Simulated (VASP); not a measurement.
# HgTe (Pm) in VASP: further runs

The runs below take HgTe through single point, with PBE.

Program: VASP 6.6.1. These are calculated values, not measurements. Logs are shortened: lines on timing, memory, paths and dates and some standing lists are left out, and cuts for length are marked.

### Step 1. The cell of the first run

The structure is monoclinic, space group Pm (No. 6). Conventional cell: a = 4.572 Å, b = 5.878 Å, c = 4.572 Å, α = 90.00°, β = 99.08°, γ = 90.00°. Hg (site symmetry m) has 5 Te at 2.92 to 3.12 Å and 2 Hg at 3.76 Å within 3.8 Å. Hg (site symmetry m) has 5 Te at 2.94 to 3.08 Å and 2 Hg at 3.76 Å within 3.9 Å. Te (site symmetry m) has 5 Hg at 2.92 to 3.12 Å within 3.8 Å. Within 3.9 Å of Te (site symmetry m) lie 5 Hg at 2.94 to 3.08 Å.

### Step 2. Single point, PBE (all Te atoms moved -0.100 Å, as atom 3 along Cartesian [1 1 0])

INCAR reads:

```
SYSTEM = HgTe
PREC     = Accurate       ! precision mode
ENCUT    = 520            ! plane-wave cutoff, eV
EDIFF    = 1E-6           ! SCF threshold, eV
ISMEAR   = 0              ! smearing method
SIGMA    = 0.15           ! smearing width, eV
LREAL    = .False.        ! projectors in reciprocal space
LASPH    = .True.         ! aspherical terms in the spheres
NELM     = 80             ! most SCF steps
ALGO     = Normal         ! electronic algorithm
ISIF     = 2              ! what is computed and relaxed
LWAVE    = .False.        ! write WAVECAR
LCHARG   = .False.        ! write CHGCAR
GGA      = PE             ! functional
NBANDS   = 26             ! bands
```

KPOINTS reads:

```
Automatic mesh
0
Gamma
  10 10 8
  0 0 0
```

POSCAR reads:

```
HgTe
1.0
    2.9664296394     -3.4783879297      0.0000000000
    2.9664296394      3.4783879297      0.0000000000
    0.0000000000      0.0000000000      5.8781768394
Hg Te
2 2
Direct
    0.3319444959      0.6680555041      0.7500000000
    0.6680555041      0.3319444959      0.2500000000
    0.7690003093      0.2071627262      0.7500000000
    0.2274913035      0.7486717320      0.2500000000
```

Potentials or basis: VASP PAW PBE potentials, release 64 (Hg, Te).

Started as:

```console
$ cat potpaw_PBE.64/Hg/POTCAR potpaw_PBE.64/Te/POTCAR > POTCAR
$ mpirun -np 1 vasp_std > vasp.out
```

OUTCAR:

```text
SYSTEM = HgTe
   PREC = Accurate
   ENCUT = 520
   EDIFF = 1E-6
   ISMEAR = 0
   LREAL = .False.
   LASPH = .True.
   NELM = 80
   ISIF = 2
   GGA = PE

 ion  position               nearest neighbor table
   1  0.332  0.668  0.750-   3 2.92   4 3.01   4 3.01   3 3.06   3 3.12   2 3.76   2 3.76
   2  0.668  0.332  0.250-   4 2.94   4 2.98   3 3.04   3 3.04   4 3.08   1 3.76   1 3.76
   3  0.769  0.207  0.750-   1 2.92   2 3.04   2 3.04   1 3.06   1 3.12
   4  0.227  0.749  0.250-   2 2.94   2 2.98   1 3.01   1 3.01   2 3.08

  LATTYP: Found a base centered orthorhombic cell.
 ALAT       =     5.9328592788
 B/A-ratio  =     1.1725839991
 C/A-ratio  =     0.9907831221

  Lattice vectors:

 A1 = (   2.9664296394,  -3.4783879297,   0.0000000000)
 A2 = (   2.9664296394,   3.4783879297,   0.0000000000)
 A3 = (   0.0000000000,   0.0000000000,   5.8781768394)

Analysis of symmetry for initial positions (statically):
=====================================================================
 Subroutine PRICEL returns:
 Original cell was already a primitive cell.

 Routine SETGRP: Setting up the symmetry group for a
 base centered orthorhombic supercell.

 Subroutine GETGRP returns: Found  2 space group operations
 (whereof  1 operations were pure point group operations)
 out of a pool of  8 trial point group operations.

The static configuration has the point symmetry C_1 .
 The point group associated with its full space group is C_1h.

Analysis of symmetry for dynamics (positions and initial velocities):
=====================================================================
 Subroutine PRICEL returns:
 Original cell was already a primitive cell.

 Routine SETGRP: Setting up the symmetry group for a
 base centered orthorhombic supercell.

 Subroutine GETGRP returns: Found  2 space group operations
 (whereof  1 operations were pure point group operations)
 out of a pool of  8 trial point group operations.

The dynamic configuration has the point symmetry C_1 .
 The point group associated with its full space group is C_1h.

 Subroutine INISYM returns: Found  2 space group operations
 (whereof  1 operations are pure point group operations),
 and found     1 'primitive' translations

----------------------------------------------------------------------------------------

                                     Primitive cell

  volume of cell :     121.3067

  direct lattice vectors                    reciprocal lattice vectors
[... 85 lines left out ...]
   ISPIN  =      1    spin polarized calculation?
   LNONCOLLINEAR =      F non collinear calculations
   LSORBIT =      F    spin-orbit coupling
   LASPH  =      T    aspherical Exc in radial PAW
   ENCUT  =  520.0 eV  38.22 Ry    6.18 a.u.   8.50  8.50 10.93*2*pi/ulx,y,z
   NELM   =     80;   NELMIN=  2; NELMDL= -5     # of ELM steps
   EDIFF  = 0.1E-05   stopping-criterion for ELM
   LREAL  =      F    real-space projection
   EDIFFG = 0.1E-04   stopping-criterion for IOM
   NSW    =      0    number of steps for IOM
   IBRION =     -1    ionic relax: 0-MD 1-quasi-New 2-CG
   NFREE  =      0    steps in history (QN), initial steepest desc. (CG)
   ISIF   =      2    stress and relaxation
   ISYM   =      2    0-nonsym 1-usesym 2-fastsym
   POTIM  = 0.5000    time-step for ionic-motion
   TEBEG  =    0.0;   TEEND  =   0.0 temperature during run
   PSTRESS=    0.0 pullay stress
   NELECT =      36.0000    total number of electrons
   NUPDOWN=      -1.0000    fix difference up-down
   EMIN   =  10.00;   EMAX   =-10.00  energy-range for DOS
   EFERMI =   0.00;   METHOD = LEGACY
   ISMEAR =     0;   SIGMA  =   0.15  broadening in eV -4-tet -1-fermi 0-gaus
   EFERMI_NEDOS =   21; number of points for ismear=-14 and -15
   IALGO  =     38    algorithm
   IMIX   =      4    mixing-type and parameters
     AMIX     =   0.40;   BMIX     =  1.00
     AMIX_MAG =   1.60;   BMIX_MAG =  1.00
  volume/ion in A,a.u.               =      30.33       204.65
  Fermi-wavevector in a.u.,A,eV,Ry     =   1.091979  2.063540 16.223819  1.192417
  Thomas-Fermi vector in A             =   2.228235
   LORBIT       =      0    0 simple, 1 ext, 2 COOP (PROOUT), +10 PAW based schemes
   GGA     = PE    functional components
   LHFCALC =     F    Hartree Fock is set to
   AEXX    =    0.0000 exact exchange contribution
   IVDW    =     0    specifies the selected vdW correction
   LEPSILON=     F    determine dielectric tensor
   LRPA    =     F    only Hartree local field effects (RPA)
 non-spin polarized calculation
 Gauss-broadening in eV      SIGMA  =   0.15
  energy-cutoff  :      520.00
  volume of cell :      121.31
 maximum number of plane-waves:      3294
 NGX is ok and might be reduce to    36
   NGX = 17   NGY = 17   NGZ = 21

 number of electron      35.9999999 magnetization

 Free energy of the ion-electron system (eV)
  ---------------------------------------------------
  ext. energy  EPLUGINS =         0.00000000
  ---------------------------------------------------
  free energy    TOTEN  =        -6.63221349 eV

  energy without entropy =       -6.61382388  energy(sigma->0) =       -6.62301869

 E-fermi :   3.7242     XC(G=0):  -9.5181

 val. band max:        3.7235479396   @ k =   0.0000   0.3000  -0.2500
 cond. band min:       3.7302304478   @ k =   0.4000   0.1000   0.3750
 fundamental gap:      0.0066825082
 Fermi energy:         3.7242120178

 k-point     1 :       0.0000    0.0000    0.0000
  band No.  band energies     occupation
      1      -8.0335      2.00000
      2      -6.9937      2.00000
      3      -3.0408      2.00000
      4      -2.9224      2.00000
      5      -2.9075      2.00000
      6      -2.8967      2.00000
[... 685 lines left out ...]
     25      10.4485      0.00000
     26      11.0207      0.00000

 [... further k-points ...]
[... 5 lines left out ...]
  --------------------------------------------------------------------------------------
  -------------------------------------------------------------------------------------
  Total        0.3144956      0.0994021      0.0836737     -0.0208727      0.0000000      0.0000000
  in kB        4.1537502      1.3128696      1.1051335     -0.2756791      0.0000000      0.0000000
  external PRESSURE =       2.1905844 kB  Pullay stress =       0.0000000 kB

 VOLUME and BASIS-vectors are now :
 -----------------------------------------------------------------------------
  energy-cutoff  :      520.00
  volume of cell :      121.31
      direct lattice vectors                 reciprocal lattice vectors
     2.966429639 -3.478387930  0.000000000     0.168552793 -0.143744749  0.000000000
     2.966429639  3.478387930  0.000000000     0.168552793  0.143744749  0.000000000
     0.000000000  0.000000000  5.878176839     0.000000000  0.000000000  0.170120775

 POSITION                                       TOTAL-FORCE (eV/Angst)
 -----------------------------------------------------------------------------------
      2.96643      1.16912      4.40863        -0.200042     -0.051085      0.000000
      2.96643     -1.16912      1.46954        -0.169929     -0.067799      0.000000
      2.89572     -1.95429      4.40863         0.203944      0.047554      0.000000
      2.89572      1.81287      1.46954         0.166027      0.071330      0.000000
 -----------------------------------------------------------------------------------
    total drift:                               -0.000200     -0.000122      0.000000

  FREE ENERGIE OF THE ION-ELECTRON SYSTEM (eV)
  ---------------------------------------------------
  free  energy   TOTEN  =        -6.6322134917 eV

  energy  without entropy=       -6.6138238841  energy(sigma->0) =       -6.62301869
```

OSZICAR:

```text
N       E                     dE             d eps       ncg     rms          rms(c)
DAV:   1     0.232843797890E+03    0.23284E+03   -0.15990E+04 13520   0.122E+03
DAV:   2     0.446647481267E+01   -0.22838E+03   -0.21936E+03 14488   0.283E+02
DAV:   3    -0.690525096198E+01   -0.11372E+02   -0.11238E+02 16144   0.630E+01
DAV:   4    -0.704220234955E+01   -0.13695E+00   -0.13676E+00 16516   0.607E+00
DAV:   5    -0.704387361870E+01   -0.16713E-02   -0.16712E-02 15636   0.661E-01    0.938E+00
DAV:   6    -0.663915075997E+01    0.40472E+00   -0.94616E-01 14288   0.970E+00    0.744E+00
DAV:   7    -0.663446308689E+01    0.46877E-02   -0.24244E-01 14624   0.252E+00    0.272E+00
DAV:   8    -0.663234374582E+01    0.21193E-02   -0.24854E-02 14092   0.147E+00    0.554E-01
DAV:   9    -0.663222005459E+01    0.12369E-03   -0.34577E-03 15022   0.543E-01    0.982E-02
DAV:  10    -0.663220124701E+01    0.18808E-04   -0.26842E-04 14204   0.160E-01    0.415E-02
DAV:  11    -0.663221784457E+01   -0.16598E-04   -0.88175E-05 15056   0.651E-02    0.385E-02
DAV:  12    -0.663221397148E+01    0.38731E-05   -0.11120E-05 14042   0.255E-02    0.187E-02
DAV:  13    -0.663221349165E+01    0.47982E-06   -0.16522E-06  9832   0.746E-03
   1 F= -.66322135E+01 E0= -.66230187E+01  d E =-.183896E-01
```

Run time: 11 min. Hardware: 1 thread of Intel Xeon 8259CL, shared host; peak memory 0.78 GiB.

What came out:

- Free energy: -6.6322 eV
- Pressure: 0.2 GPa
- Largest force: 0.209 eV/Å
- Band gap on the k mesh: zero (band 18 reaches 4.25 eV, above the bottom of band 19 at 2.08 eV)

Forces on the atoms (eV/Å):
```
Hg  -0.200 -0.051  0.000
Hg  -0.170 -0.068  0.000
Te   0.204  0.048  0.000
Te   0.166  0.071  0.000
```

Levels at points of the mesh, in eV from the Fermi level:
```
           k point  band 14  band 15  band 16  band 17  band 18  band 19  band 20  band 21  band 22  band 23
(0.00, 0.00, 0.00)    -2.73    -2.39    -2.22    -0.87    -0.47    -0.40    -0.08     4.18     5.50     6.46
(0.50, 0.00, 0.00)    -3.92    -2.44    -1.86    -0.76    -0.52     1.56     2.61     3.32     4.53     5.25
(0.00, 0.50, 0.00)    -3.92    -2.45    -1.86    -0.70    -0.57     1.53     2.62     3.33     4.48     5.26
(0.50, 0.50, 0.00)    -3.89    -2.25    -2.17    -1.78    -1.68    -1.65    -1.11     3.71     5.39     7.42
(0.00, 0.00, 0.50)    -3.47    -1.79    -1.67    -1.00    -0.94     1.45     1.50     4.86     4.86     5.12
(0.50, 0.00, 0.50)    -5.23    -0.86    -0.68     0.38     0.48     2.11     2.14     3.85     3.86     4.51
(0.00, 0.50, 0.50)    -5.20    -0.83    -0.71     0.42     0.46     1.99     2.25     3.79     3.91     4.52
(0.50, 0.50, 0.50)    -4.32    -2.84    -2.83    -2.82    -2.72     2.16     2.16     5.38     5.41     6.60
```

Caveat: the cell differs from its parent crystal (all Te atoms moved -0.100 Å, as atom 3 along Cartesian [1 1 0]); spin-orbit coupling is left out, which moves the levels of the heavy elements.

### Step 3. Single point, PBE (all Te atoms moved +0.050 Å, as atom 3 along Cartesian [1 1 0])

INCAR reads:

```
SYSTEM = HgTe
PREC     = Accurate       ! precision mode
ENCUT    = 520            ! plane-wave cutoff, eV
EDIFF    = 1E-7           ! SCF threshold, eV
ISMEAR   = 0              ! smearing method
SIGMA    = 0.15           ! smearing width, eV
LREAL    = .False.        ! projectors in reciprocal space
LASPH    = .True.         ! aspherical terms in the spheres
NELM     = 100            ! most SCF steps
ALGO     = Normal         ! electronic algorithm
ISIF     = 2              ! what is computed and relaxed
LWAVE    = .False.        ! write WAVECAR
LCHARG   = .True.         ! write CHGCAR
GGA      = PE             ! functional
LELF     = .True.         ! ELF
LVHAR    = .True.       
NBANDS   = 26             ! bands
```

KPOINTS reads:

```
regular mesh
0
Gamma
  10 10 8
  0 0 0
```

Edit POSCAR of step 2 so:

```diff
@@ -10,3 +10,3 @@
     0.6680555041      0.3319444959      0.2500000000
-    0.7690003093      0.2071627262      0.7500000000
-    0.2274913035      0.7486717320      0.2500000000
+    0.7716315997      0.2402868826      0.7500000000
+    0.2301225939      0.7817958884      0.2500000000
```

Potentials or basis: VASP PAW PBE potentials, release 64 (Hg, Te).

Started as:

```console
$ cat potpaw_PBE.64/Hg/POTCAR potpaw_PBE.64/Te/POTCAR > POTCAR
$ mpirun -np 1 vasp_std > vasp.out
```

It took 12 min on 1 thread of Intel Xeon 8259CL, shared host; peak memory 0.78 GiB.

Results (log left out):

| Quantity | Value |
| --- | --- |
| Free energy | -6.6451 eV |
| Pressure | 0.1 GPa |
| Largest force | 0.099 eV/Å |
| Band gap on the k mesh | zero (band 18 reaches 4.25 eV, above the bottom of band 19 at 2.06 eV) |

Forces on the atoms (eV/Å):
```
Hg   0.088  0.032  0.000
Hg   0.096  0.028  0.000
Te  -0.087 -0.039  0.000
Te  -0.096 -0.020  0.000
```

Stress tensor (GPa, compression positive):
```
 0.20 -0.01  0.00
-0.01  0.07  0.00
 0.00  0.00  0.11
```

Levels at points of the mesh, in eV from the Fermi level:
| k point | band 15 | band 16 | band 17 | band 18 | band 19 | band 20 | band 21 | band 22 |
| --- | --- | --- | --- | --- | --- | --- | --- | --- |
| (0.00, 0.00, 0.00) | -2.45 | -2.24 | -0.87 | -0.48 | -0.41 | -0.09 | 4.21 | 5.48 |
| (0.50, 0.00, 0.00) | -2.43 | -1.87 | -0.70 | -0.57 | 1.54 | 2.61 | 3.32 | 4.51 |
| (0.00, 0.50, 0.00) | -2.43 | -1.87 | -0.67 | -0.60 | 1.54 | 2.62 | 3.33 | 4.50 |
| (0.50, 0.50, 0.00) | -2.24 | -2.14 | -1.78 | -1.70 | -1.66 | -1.13 | 3.72 | 5.39 |
| (0.00, 0.00, 0.50) | -1.76 | -1.70 | -0.99 | -0.96 | 1.46 | 1.49 | 4.90 | 4.92 |
| (0.50, 0.00, 0.50) | -0.81 | -0.72 | 0.42 | 0.47 | 2.11 | 2.13 | 3.85 | 3.85 |
| (0.00, 0.50, 0.50) | -0.80 | -0.74 | 0.44 | 0.45 | 2.05 | 2.18 | 3.82 | 3.88 |
| (0.50, 0.50, 0.50) | -2.85 | -2.85 | -2.79 | -2.75 | 2.16 | 2.16 | 5.39 | 5.41 |

Caveat: the cell differs from its parent crystal (all Te atoms moved +0.050 Å, as atom 3 along Cartesian [1 1 0]); spin-orbit coupling is left out, which moves the levels of the heavy elements.
